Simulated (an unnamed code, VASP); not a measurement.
## Two plane-wave programs on Bi3H

The input INCAR:

```
  ALGO = Fast
  EDIFF = 1E-6
  EDIFFG = -0.04
  ENCUT = 600
  GGA = PE
  IBRION = 2
  ISIF = 3
  ISMEAR = 0
  LASPH = T
  LCHARG = F
  LREAL = F
  LWAVE = F
  NELM = 60
  NSW = 90
  PREC = Accurate
  SIGMA = 0.1
```

KPOINTS

```
k-points
0
Gamma
  3 3 4
```

The input POSCAR:

```
Bi3H
1.0
    6.5966103256      0.0000000000      0.0000000000
   -3.2983051628      5.7128321208      0.0000000000
    0.0000000000      0.0000000000      5.2947975925
Bi H
6 2
Direct
    0.8330000000      0.6660000000      0.2500000000
    0.1670000000      0.8330000000      0.7500000000
    0.3340000000      0.1670000000      0.2500000000
    0.1670000000      0.3340000000      0.7500000000
    0.8330000000      0.1670000000      0.2500000000
    0.6660000000      0.8330000000      0.7500000000
    0.3333333333      0.6666666667      0.2500000000
    0.6666666667      0.3333333333      0.7500000000
```

Input for the unnamed code:

```yaml
crystal:
  lattice:
    - [6.5966103256, 0.0, 0.0]
    - [-3.2983051628, 5.7128321208, 0.0]
    - [0.0, 0.0, 5.2947975925]
  atoms:
    - { symbol: Bi, position: [0.833, 0.666, 0.25] }
    - { symbol: Bi, position: [0.167, 0.833, 0.75] }
    - { symbol: Bi, position: [0.334, 0.167, 0.25] }
    - { symbol: Bi, position: [0.167, 0.334, 0.75] }
    - { symbol: Bi, position: [0.833, 0.167, 0.25] }
    - { symbol: Bi, position: [0.666, 0.833, 0.75] }
    - { symbol: H, position: [0.3333333333, 0.6666666667, 0.25] }
    - { symbol: H, position: [0.6666666667, 0.3333333333, 0.75] }
basis:
  ecutwfc: 420
kpoints:
  mp_grid: { grid: [3, 3, 4] }
hamiltonian:
  xc: pbe
scf:
  occupations: { method: gaussian, width: 0.1 }
  lower_state_search: "off"
output:
  forces: true
  stress: true
  eigenvalues: true
relax:
  adjacent_minimum: "off"
  f_tol: 0.04
  max_steps: 70
  cell: { stress_tol: 0.4 }
```

Alike in both runs: task relaxation of cell and atoms; functional PBE; k mesh 3 × 3 × 4; occupations gaussian, width 0.1 eV; no spin polarisation.

|  | VASP | unnamed code |
| --- | --- | --- |
| version | VASP 6.6.1 | unnamed code |
| potentials or method | VASP PAW PBE potentials, release 64 (Bi_d, H) | scalar-relativistic, plane waves, PAW |
| plane-wave cutoff (eV) | 600 | 420 |
| valence electrons in the cell | 92 | 92 |

The unnamed code gave:

```
gap on the k mesh at the Fermi level, each at its own relaxed structure (eV)  : none
relaxed volume (Å³/atom)                                                      : 26.54
relaxed length of the cell vector where the two differ most in proportion (Å) : 7.491
```

Problem. What did VASP give for the same quantities?

Solution. gap on the k mesh at the Fermi level, each at its own relaxed structure (eV): none; relaxed volume (Å³/atom): 26.49; relaxed length of the cell vector where the two differ most in proportion (Å): 7.478.

A gap of «none» marks a metal or a gap that the smearing closes.

The k mesh is coarse, so the values compare programs but aren't converged. Spin-orbit coupling is off throughout.

Time and hardware:

|  | unnamed code | VASP |
| --- | --- | --- |
| wall time | 42 s | not given |
| run on | 1 thread | 1 core |
| processor | Intel Xeon 6975P-C (Granite Rapids) | virtual AMD Turin |
| launch command | `dft run input.yaml --threads 1 --pin off --max-ram 2560MiB --backend cpu --events-out ev --progress --plain --runs-dir out` | `mpirun -np 1 vasp_std > vasp.out` |

Each run was timed once on a shared host, so it is rough. The unnamed code's time covers its whole relaxation, of 13 steps. The unnamed code was a development build. These times show the scale of the cost.
